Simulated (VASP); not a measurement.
# Fe (Im-3m) in VASP: a series of runs

Runs on Fe. Level: PBE. Tasks: single point.

All numbers are computed with VASP 6.6.1; they aren't measurements. Logs are shortened: lines on timing, memory, paths and dates and some standing lists are left out, and cuts for length are marked.

### Step 1. The cell of the first run

The structure is cubic, space group Im-3m (No. 229). Conventional cell: a = 2.814 Å, b = 2.814 Å, c = 2.814 Å, α = 90.00°, β = 90.00°, γ = 90.00°. Fe (site symmetry m-3m) has 14 Fe at 2.44 to 2.81 Å within 3.2 Å.

### Step 2. Single point, PBE

Input file INCAR:

```
ALGO = Normal
EDIFF = 1E-6
ENCUT = 520
GGA = PE
ISIF = 2
ISMEAR = -1
LASPH = True
LCHARG = False
LREAL = False
LWAVE = False
NBANDS = 10
NELM = 60
PREC = Accurate
SIGMA = 0.06122561905347299
```

Input file KPOINTS:

```
k-points
0
Gamma
  28 28 28
```

Input file POSCAR:

```
Fe
1.0
   -1.4068040794      1.4068040794      1.4068040794
    1.4068040794     -1.4068040794      1.4068040794
    1.4068040794      1.4068040794     -1.4068040794
Fe
1
Direct
    0.0000000000      0.0000000000      0.0000000000
```

Potentials or basis: VASP PAW PBE potentials, release 64 (Fe).

Launch:

```
$ cat potpaw_PBE.64/Fe/POTCAR > POTCAR
$ mpirun -np 1 vasp_std > vasp.out
```

OUTCAR:

```text
EDIFF = 1E-6
   ENCUT = 520
   GGA = PE
   ISIF = 2
   ISMEAR = -1
   LASPH = True
   LREAL = False
   NELM = 60
   PREC = Accurate

 ion  position               nearest neighbor table
   1  0.000  0.000  0.000-

  LATTYP: Found a body centered cubic cell.
 ALAT       =     2.8136081588

  Lattice vectors:

 A1 = (  -1.4068040794,   1.4068040794,   1.4068040794)
 A2 = (   1.4068040794,  -1.4068040794,   1.4068040794)
 A3 = (   1.4068040794,   1.4068040794,  -1.4068040794)

Analysis of symmetry for initial positions (statically):
=====================================================================
 Subroutine PRICEL returns:
 Original cell was already a primitive cell.

 Routine SETGRP: Setting up the symmetry group for a
 body centered cubic supercell.

 Subroutine GETGRP returns: Found 48 space group operations
 (whereof 48 operations were pure point group operations)
 out of a pool of 48 trial point group operations.

The static configuration has the point symmetry O_h .

Analysis of symmetry for dynamics (positions and initial velocities):
=====================================================================
 Subroutine PRICEL returns:
 Original cell was already a primitive cell.

 Routine SETGRP: Setting up the symmetry group for a
 body centered cubic supercell.

 Subroutine GETGRP returns: Found 48 space group operations
 (whereof 48 operations were pure point group operations)
 out of a pool of 48 trial point group operations.

The dynamic configuration has the point symmetry O_h .

 Subroutine INISYM returns: Found 48 space group operations
 (whereof 48 operations are pure point group operations),
 and found     1 'primitive' translations

----------------------------------------------------------------------------------------

                                     Primitive cell

  volume of cell :      11.1368

  direct lattice vectors                    reciprocal lattice vectors
    -1.406804079  1.406804079  1.406804079     0.000000000  0.355415518  0.355415518
     1.406804079 -1.406804079  1.406804079     0.355415518  0.000000000  0.355415518
     1.406804079  1.406804079 -1.406804079     0.355415518  0.355415518  0.000000000

  length of vectors
     2.436656142  2.436656142  2.436656142     0.502633445  0.502633445  0.502633445

  position of ions in fractional coordinates (direct lattice)
     0.000000000  0.000000000  0.000000000

  ion indices of the primitive-cell ions
   primitive index   ion index
                 1           1

----------------------------------------------------------------------------------------

 KPOINTS: k-points

Automatic generation of k-mesh.
 Grid dimensions read from file:
 generate k-points for:   28   28   28

 Generating k-lattice:

  Cartesian coordinates                     Fractional coordinates (reciprocal lattice)
     0.000000000  0.012693411  0.012693411     0.035714286  0.000000000  0.000000000
     0.012693411  0.000000000  0.012693411     0.000000000  0.035714286  0.000000000
     0.012693411  0.012693411  0.000000000     0.000000000  0.000000000  0.035714286

  Length of vectors
     0.017951194  0.017951194  0.017951194

  Shift w.r.t. Gamma in fractional coordinates (k-lattice)
     0.000000000  0.000000000  0.000000000

 Subroutine IBZKPT returns following result:
 ===========================================

 Found    624 irreducible k-points:

 Following reciprocal coordinates:
            Coordinates               Weight
  0.000000  0.000000  0.000000      1.000000
  0.035714  0.000000  0.000000     12.000000
  0.071429  0.000000  0.000000     12.000000
  0.107143  0.000000  0.000000     12.000000
  0.142857  0.000000  0.000000     12.000000
  0.178571  0.000000  0.000000     12.000000
[... 16 lines left out ...]
  0.285714  0.035714  0.000000     48.000000
  0.321429  0.035714  0.000000     48.000000
 [... further k-points ...]
   k-points           NKPTS =    624   k-points in BZ     NKDIM =    624   number of bands    NBANDS=     10
   number of dos      NEDOS =    301   number of ions     NIONS =      1
   total plane-waves  NPLWV =   5832
   dimension x,y,z NGX =    18 NGY =   18 NGZ =   18
   dimension x,y,z NGXF=    36 NGYF=   36 NGZF=   36
   ions per type =               1
   NGX,Y,Z   is equivalent  to a cutoff of  12.28, 12.28, 12.28 a.u.
   NGXF,Y,Z  is equivalent  to a cutoff of  24.56, 24.56, 24.56 a.u.
 SYSTEM =  unknown system
   PREC   = accura    normal or accurate (medium, high low for compatibility)
   ISTART =      0    job   : 0-new  1-cont  2-samecut
   ICHARG =      2    charge: 1-file 2-atom 10-const
   ISPIN  =      1    spin polarized calculation?
   LNONCOLLINEAR =      F non collinear calculations
   LSORBIT =      F    spin-orbit coupling
   LASPH  =      T    aspherical Exc in radial PAW
   ENCUT  =  520.0 eV  38.22 Ry    6.18 a.u.   4.53  4.53  4.53*2*pi/ulx,y,z
   NELM   =     60;   NELMIN=  2; NELMDL= -5     # of ELM steps
   EDIFF  = 0.1E-05   stopping-criterion for ELM
   LREAL  =      F    real-space projection
   EDIFFG = 0.1E-04   stopping-criterion for IOM
   NSW    =      0    number of steps for IOM
   IBRION =     -1    ionic relax: 0-MD 1-quasi-New 2-CG
   NFREE  =      0    steps in history (QN), initial steepest desc. (CG)
   ISIF   =      2    stress and relaxation
   ISYM   =      2    0-nonsym 1-usesym 2-fastsym
   POTIM  = 0.5000    time-step for ionic-motion
   TEBEG  =    0.0;   TEEND  =   0.0 temperature during run
   PSTRESS=    0.0 pullay stress
   NELECT =       8.0000    total number of electrons
   NUPDOWN=      -1.0000    fix difference up-down
   EMIN   =  10.00;   EMAX   =-10.00  energy-range for DOS
   EFERMI =   0.00;   METHOD = LEGACY
   ISMEAR =    -1;   SIGMA  =   0.06  broadening in eV -4-tet -1-fermi 0-gaus
   EFERMI_NEDOS =   21; number of points for ismear=-14 and -15
   IALGO  =     38    algorithm
   IMIX   =      4    mixing-type and parameters
     AMIX     =   0.40;   BMIX     =  1.00
     AMIX_MAG =   1.60;   BMIX_MAG =  1.00
  volume/ion in A,a.u.               =      11.14        75.15
  Fermi-wavevector in a.u.,A,eV,Ry     =   1.466171  2.770661 29.247854  2.149657
  Thomas-Fermi vector in A             =   2.581940
   LORBIT       =      0    0 simple, 1 ext, 2 COOP (PROOUT), +10 PAW based schemes
   GGA     = PE    functional components
   LHFCALC =     F    Hartree Fock is set to
   AEXX    =    0.0000 exact exchange contribution
   IVDW    =     0    specifies the selected vdW correction
   LEPSILON=     F    determine dielectric tensor
   LRPA    =     F    only Hartree local field effects (RPA)
 non-spin polarized calculation
  energy-cutoff  :      520.00
  volume of cell :       11.14
 maximum number of plane-waves:       321
   NGX =  9   NGY =  9   NGZ =  9

 number of electron       8.0000008 magnetization

 Free energy of the ion-electron system (eV)
  ---------------------------------------------------
  ext. energy  EPLUGINS =         0.00000000
  ---------------------------------------------------
  free energy    TOTEN  =        -7.75412347 eV

  energy without entropy =       -7.70938779  energy(sigma->0) =       -7.73175563

 E-fermi :   6.0808     XC(G=0): -13.2748

 val. band max:        6.0789770102   @ k =  -0.3571  -0.4643   0.1786
 cond. band min:       6.0808570464   @ k =   0.1429   0.0357   0.0000
 fundamental gap:      0.0018800362
 Fermi energy:         6.0808331672

 k-point     1 :       0.0000    0.0000    0.0000
  band No.  band energies     occupation
      1      -2.4552      2.00000
      2       4.4384      2.00000
      3       4.4384      2.00000
      4       4.4384      2.00000
      5       6.0414      1.31160
      6       6.0414      1.31158
      7      31.1403      0.00000
      8      31.1403      0.00000
      9      31.1403      0.00000
     10      36.5119      0.00000

 k-point     2 :       0.0357    0.0000    0.0000
  band No.  band energies     occupation
      1      -2.4012      2.00000
      2       4.4223      2.00000
      3       4.4369      2.00000
      4       4.4687      2.00000
      5       6.0240      1.43336
      6       6.0426      1.30247
      7      30.7911      0.00000
      8      31.0741      0.00000
      9      31.1116      0.00000
     10      36.2699      0.00000

 k-point     3 :       0.0714    0.0000    0.0000
  band No.  band energies     occupation
      1      -2.2405      2.00000
      2       4.3748      2.00000
      3       4.4305      2.00000
      4       4.5587      2.00000
      5       5.9763      1.69295
      6       6.0465      1.27307
      7      29.8800      0.00000
      8      30.8500      0.00000
      9      31.0317      0.00000
     10      35.8544      0.00000

 k-point     4 :       0.1071    0.0000    0.0000
  band No.  band energies     occupation
      1      -1.9768      2.00000
      2       4.2991      2.00000
      3       4.4140      2.00000
      4       4.7057      2.00000
      5       5.9106      1.88322
      6       6.0535      1.21965
      7      28.6224      0.00000
      8      30.4253      0.00000
      9      30.9153      0.00000
     10      35.5806      0.00000

 k-point     5 :       0.1429    0.0000    0.0000
  band No.  band energies     occupation
      1      -1.6175      2.00000
      2       4.1996      2.00000
      3       4.3814      2.00000
      4       4.9051      2.00000
      5       5.8448      1.95852
      6       6.0641      1.13616
      7      27.1602      0.00000
      8      29.8085      0.00000
      9      30.7796      0.00000
     10      34.3002      0.00000

 k-point     6 :       0.1786    0.0000    0.0000
  band No.  band energies     occupation
      1      -1.1742      2.00000
      2       4.0822      2.00000
      3       4.3309      2.00000
      4       5.1505      2.00000
      5       5.7972      1.98071
      6       6.0787      1.01762
      7      25.5810      0.00000
      8      29.0683      0.00000
      9      30.6393      0.00000
     10      33.1050      0.00000
[... 183 lines left out ...]
 k-point    21 :       0.2143    0.0357    0.0000
  band No.  band energies     occupation
      1      -0.3598      2.00000
      2       3.8885      2.00000
      3       4.2213      2.00000
      4       5.6202      1.99892
      5       5.7663      1.98832
      6       6.1238      0.66306
      7      23.1379      0.00000
      8      27.5414      0.00000
      9      30.4073      0.00000
     10      31.3540      0.00000

 k-point    22 :       0.2500    0.0357    0.0000
  band No.  band energies     occupation
      1       0.1859      2.00000
      2       3.7560      2.00000
      3       4.2089      2.00000
      4       5.7899      1.98288
      5       5.9445      1.80539
      6       6.1507      0.48449
      7      21.4982      0.00000
      8      26.8367      0.00000
      9      29.7687      0.00000
     10      30.8830      0.00000

 k-point    23 :       0.2857    0.0357    0.0000
  band No.  band energies     occupation
      1       0.6921      2.00000
      2       3.6293      2.00000
      3       4.2939      2.00000
      4       5.8391      1.96214
      5       6.1772      0.34315
      6       6.2753      0.08016
      7      19.8950      0.00000
      8      26.1881      0.00000
      9      28.9889      0.00000
     10      30.6544      0.00000

 k-point    24 :       0.3214    0.0357    0.0000
  band No.  band energies     occupation
      1       1.0937      2.00000
      2       3.5143      2.00000
      3       4.5324      2.00000
      4       5.8992      1.90205
      5       6.2106      0.21445
      6       6.5963      0.00044
      7      18.3624      0.00000
      8      25.6178      0.00000
      9      28.2449      0.00000
     10      30.5120      0.00000

 [... further k-points ...]

------------------------ aborting loop because EDIFF is reached ----------------------------------------

  FORCE on cell =-STRESS in cart. coord.  units (eV):
  Direction    XX          YY          ZZ          XY          YZ          ZX
  --------------------------------------------------------------------------------------
  -------------------------------------------------------------------------------------
  Total       -0.9721856     -0.9721856     -0.9721856      0.0000000      0.0000000      0.0000000
  in kB     -139.8617404   -139.8617404   -139.8617404      0.0000000      0.0000000      0.0000000
  external PRESSURE =    -139.8617404 kB  Pullay stress =       0.0000000 kB

 VOLUME and BASIS-vectors are now :
 -----------------------------------------------------------------------------
  energy-cutoff  :      520.00
  volume of cell :       11.14
      direct lattice vectors                 reciprocal lattice vectors
    -1.406804079  1.406804079  1.406804079     0.000000000  0.355415518  0.355415518
     1.406804079 -1.406804079  1.406804079     0.355415518  0.000000000  0.355415518
     1.406804079  1.406804079 -1.406804079     0.355415518  0.355415518  0.000000000

 POSITION                                       TOTAL-FORCE (eV/Angst)
 -----------------------------------------------------------------------------------
      0.00000      0.00000      0.00000        -0.000000      0.000000     -0.000000
 -----------------------------------------------------------------------------------
    total drift:                                0.000000     -0.000000      0.000000

  FREE ENERGIE OF THE ION-ELECTRON SYSTEM (eV)
  ---------------------------------------------------
  free  energy   TOTEN  =        -7.7541234743 eV

  energy  without entropy=       -7.7093877900  energy(sigma->0) =       -7.73175563
```

It took 32 s on 1 thread of Intel Xeon 6975P-C (Granite Rapids), shared host; peak memory 0.18 GiB.

Results:

```
Free energy            : -7.7541 eV
Pressure               : -14.0 GPa
Band gap on the k mesh : zero (bands 4 and 5 overlap by 1.95 eV)
```

Caveat: the cell stands under tension; the run has no spin polarisation. Spin polarisation is off, so any magnetic state and its effect on volume and gap are missing.

### Step 3. Single point, PBE

Input file INCAR:

```
SYSTEM = Fe
ALGO     = Normal         ! electronic algorithm
EDIFF    = 1E-7           ! SCF threshold, eV
ENCUT    = 520            ! plane-wave cutoff, eV
GGA      = PE             ! functional
ISIF     = 2              ! what is computed and relaxed
ISMEAR   = -1             ! smearing method
LASPH    = .TRUE.         ! aspherical terms in the spheres
LCHARG   = .FALSE.        ! write CHGCAR
LREAL    = .FALSE.        ! projectors in reciprocal space
LWAVE    = .FALSE.        ! write WAVECAR
NBANDS   = 10             ! bands
NELM     = 60             ! most SCF steps
PREC     = Accurate       ! precision mode
SIGMA    = 0.06122561905347299 ! smearing width, eV
```

Input file KPOINTS:

```
k-points
0
G
  28 28 28
  0 0 0
```

POSCAR is that of step 2.

Potentials or basis: VASP PAW PBE potentials, release 64 (Fe).

Launch:

```
$ cat potpaw_PBE.64/Fe/POTCAR > POTCAR
$ mpirun -np 1 vasp_std > vasp.out
```

It took 33 s on 1 thread of Intel Xeon 6975P-C (Granite Rapids), shared host; peak memory 0.18 GiB.

Results (log left out):

```yaml
Free_energy: -7.7541 eV
Pressure: -14.0 GPa
Band_gap_on_the_k_mesh: zero (bands 4 and 5 overlap by 1.95 eV)
```

Levels at points of the mesh, in eV from the Fermi level:
| k point | band 2 | band 3 | band 4 | band 5 | band 6 | band 7 |
| --- | --- | --- | --- | --- | --- | --- |
| (0.00, 0.00, 0.00) | -1.64 | -1.64 | -1.64 | -0.04 | -0.04 | 25.06 |
| (0.50, 0.00, 0.00) | -2.83 | -0.06 | 0.18 | 0.50 | 1.24 | 8.00 |
| (0.50, 0.50, 0.50) | -4.26 | 0.95 | 0.95 | 0.95 | 10.14 | 10.14 |

Caveat: the cell stands under tension; the run has no spin polarisation. Spin polarisation is off, so any magnetic state and its effect on volume and gap are missing.

### Step 4. Single point, PBE

This run uses another cell than the first one, of 9.88 Å³/atom.

Input file INCAR:

```
  ALGO = Normal
  EDIFF = 1E-7
  ENCUT = 520
  GGA = PE
  ISIF = 2
  ISMEAR = -1
  LASPH = T
  LCHARG = F
  LREAL = F
  LWAVE = F
  NBANDS = 10
  NELM = 80
  PREC = Accurate
  SIGMA = 0.06122561905347299
```

Input file KPOINTS:

```
k-points
0
Gamma
  55 55 55
```

Input file POSCAR:

```
Fe
1.0
   -1.3515774847      1.3515774847      1.3515774847
    1.3515774847     -1.3515774847      1.3515774847
    1.3515774847      1.3515774847     -1.3515774847
Fe
1
Direct
    0.0000000000      0.0000000000      0.0000000000
```

Launch:

```
$ cat potpaw_PBE.64/Fe/POTCAR > POTCAR
$ mpirun -np 1 vasp_std > vasp.out
```

It took 3.6 min on 1 thread of Intel Xeon 6975P-C (Granite Rapids), shared host; peak memory 0.52 GiB.

Results (log left out):

```yaml
Free_energy: -7.7519 eV
Pressure: 18.2 GPa
Band_gap_on_the_k_mesh: zero (bands 4 and 5 overlap by 2.36 eV)
```

Levels at points of the mesh, in eV from the Fermi level:
```tsv
k point	band 1	band 2	band 3	band 4	band 5	band 6	band 7	band 8
(0.00, 0.00, 0.00)	-9.26	-1.95	-1.95	-1.95	-0.06	-0.06	26.27	26.27
```

Caveat: the cell stands under pressure; the run has no spin polarisation. Spin polarisation is off, so any magnetic state and its effect on volume and gap are missing.

### Step 5. Single point, PBE

This run uses another cell than the first one, of 10.09 Å³/atom.

Input file INCAR:

```
SYSTEM = Fe
ALGO     = Normal         ! electronic algorithm
EDIFF    = 1E-7           ! SCF threshold, eV
ENCUT    = 520            ! plane-wave cutoff, eV
GGA      = PE             ! functional
ISIF     = 2              ! what is computed and relaxed
ISMEAR   = -1             ! smearing method
LASPH    = .TRUE.         ! aspherical terms in the spheres
LCHARG   = .FALSE.        ! write CHGCAR
LREAL    = .FALSE.        ! projectors in reciprocal space
LWAVE    = .FALSE.        ! write WAVECAR
NBANDS   = 10             ! bands
NELM     = 60             ! most SCF steps
PREC     = Accurate       ! precision mode
SIGMA    = 0.06122561905347299 ! smearing width, eV
```

Input file KPOINTS:

```
k-points
0
G
  55 55 55
  0 0 0
```

Input file POSCAR:

```
Fe
1.0
   -1.3610959496      1.3610959496      1.3610959496
    1.3610959496     -1.3610959496      1.3610959496
    1.3610959496      1.3610959496     -1.3610959496
Fe
1
Direct
    0.0000000000      0.0000000000      0.0000000000
```

Launch:

```
$ cat potpaw_PBE.64/Fe/POTCAR > POTCAR
$ mpirun -np 1 vasp_std > vasp.out
```

Run time: 3.2 min. Hardware: 1 thread of Intel Xeon 6975P-C (Granite Rapids), shared host; peak memory 0.52 GiB.

Results (log left out):

```
Free energy            : -7.7711 eV
Pressure               : 11.2 GPa
Band gap on the k mesh : zero (bands 4 and 5 overlap by 2.29 eV)
```

Levels at points of the mesh, in eV from the Fermi level:
```tsv
k point	band 1	band 2	band 3	band 4	band 5	band 6	band 7	band 8	band 9
(0.00, 0.00, 0.00)	-9.13	-1.89	-1.89	-1.89	-0.05	-0.05	26.05	26.05	26.05
```

Caveat: the cell stands under pressure; the run has no spin polarisation. Spin polarisation is off, so any magnetic state and its effect on volume and gap are missing.

### Step 6. The runs side by side

| cell | k mesh | gap on the mesh (eV) | pressure (GPa) |
| --- | --- | --- | --- |
| a = 2.437 Å, angles 109.5°, 1 atom | 28 × 28 × 28 | none | -14.0 |
| a = 2.341 Å, angles 109.5°, 1 atom | 55 × 55 × 55 | none | 18.2 |
| a = 2.357 Å, angles 109.5°, 1 atom | 55 × 55 × 55 | none | 11.2 |

Alike in all rows: task single point; level PBE; potentials or basis VASP PAW PBE potentials, release 64 (Fe); no spin polarisation; cutoff (eV) 520; smearing fermi-dirac 0.0612256 eV.

Caveats: the run has no spin polarisation; the cell stands under pressure (at least some runs); the cell stands under tension (at least some runs).

Total energies depend on the potentials used, so only differences within one code and one set of settings carry meaning.
